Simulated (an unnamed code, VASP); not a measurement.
**One calculation of Ga4AsP3, two programs**

The input INCAR:

```
PREC     = Accurate       # precision mode
ENCUT    = 520            # plane-wave cutoff, eV
EDIFF    = 1E-7           # SCF threshold, eV
ISMEAR   = -1             # smearing method
SIGMA    = 0.02           # smearing width, eV
LREAL    = False          # projectors in reciprocal space
LASPH    = True           # aspherical terms in the spheres
NELM     = 100            # most SCF steps
ALGO     = Normal         # electronic algorithm
ISIF     = 2              # what is computed and relaxed
LWAVE    = False          # write WAVECAR
LCHARG   = False          # write CHGCAR
GGA      = PE             # functional
NBANDS   = 46             # bands
```

The input KPOINTS:

```
regular mesh
0
Gamma
  6 4 6
```

File POSCAR:

```
Ga4AsP3
1.0
    3.8936249088      0.0000000000      0.0000000000
    0.0000000000      7.7851408787      0.0000000000
    0.0000000000      0.0000000000      5.5003000602
P Ga As
3 4 1
Direct
    0.0000000000      0.2463174227      0.0000010669
    0.5000000000      0.0000000000      0.4999097428
    0.0000000000      0.7536825773      0.0000010669
    0.5000000000      0.2433831818      0.7542795047
    0.0000000000      0.0000000000      0.2539211835
    0.5000000000      0.7566168182      0.7542795047
    0.0000000000      0.5000000000      0.2374156393
    0.5000000000      0.5000000000      0.5001922911
```

Input for the unnamed code:

```yaml
crystal:
  lattice:
    - [3.8936249088, 0.0, 0.0]
    - [0.0, 7.7851408787, 0.0]
    - [0.0, 0.0, 5.5003000602]
  atoms:
    - { symbol: P, position: [0.0, 0.2463174227, 1.0669e-06] }
    - { symbol: Ga, position: [0.5, 0.2433831818, 0.7542795047] }
    - { symbol: P, position: [0.5, 0.0, 0.4999097428] }
    - { symbol: Ga, position: [0.0, 0.0, 0.2539211835] }
    - { symbol: P, position: [0.0, 0.7536825773, 1.0669e-06] }
    - { symbol: Ga, position: [0.5, 0.7566168182, 0.7542795047] }
    - { symbol: As, position: [0.5, 0.5, 0.5001922911] }
    - { symbol: Ga, position: [0.0, 0.5, 0.2374156393] }
kpoints:
  mp_grid: { grid: [6, 4, 6] }
  band_path:
    path:
      - [[0.0, 0.0, 0.0], [0.5, 0.0, 0.0], [0.5, 0.5, 0.0], [0.0, 0.5, 0.0], [0.0, 0.0, 0.0], [0.0, 0.0, 0.5], [0.5, 0.0, 0.5], [0.5, 0.5, 0.5], [0.0, 0.5, 0.5], [0.0, 0.0, 0.5]]
      - [[0.5, 0.0, 0.0], [0.5, 0.0, 0.5]]
      - [[0.0, 0.5, 0.0], [0.0, 0.5, 0.5]]
      - [[0.5, 0.5, 0.0], [0.5, 0.5, 0.5]]
    npoints: 10
hamiltonian:
  xc: pbe
scf:
  occupations: { method: fermi_dirac, width: 0.02 }
  n_extra_bands: 6
output:
  forces: true
  stress: true
  eigenvalues: true
  write_density: true
  write_potential: true
  elf: true
  volumetric_format: npy
```

Alike in both runs: task single point; functional PBE; k mesh 6 × 4 × 6; occupations fermi-dirac, width 0.02 eV; no spin polarisation.

|  | VASP | unnamed code |
| --- | --- | --- |
| version | VASP 6.6.1 | unnamed code |
| potentials or method | VASP PAW PBE potentials, release 64 (P, Ga_d, As) | plane waves, PAW |
| plane-wave cutoff (eV) | 520 | 420 |
| valence electrons in the cell | 72 | 82 |

```tsv
	VASP	unnamed code	unnamed code less VASP
gap on the k mesh at the Fermi level (eV)	1.40	1.40	+0.001
pressure (GPa)	2.6	2.6	-0.04
rms of the force components (eV/Å)	0.024	0.018	-0.0057
```

VASP's potentials hold 72 valence electrons a cell and the unnamed code's 82, so a difference there can come from the potentials and not from the codes.

How long it took:

|  | unnamed code | VASP |
| --- | --- | --- |
| wall time | 38 s | not given |
| run on | 4 threads | 1 core |
| processor | Intel Xeon at 2.5 GHz (Skylake/Cascade Lake) | Intel Xeon Platinum 8488C (Sapphire Rapids) |
| launch command | `dft run input.yaml --threads 4 --pin off --max-ram 6451MiB --backend cpu --events-out ev --progress --plain --runs-dir out` | `mpirun -np 1 vasp_std > vasp.out` |

Each run was timed once on a host shared with other jobs, which can slow it. A run may also have computed things that aren't shown. The unnamed code was a development build.
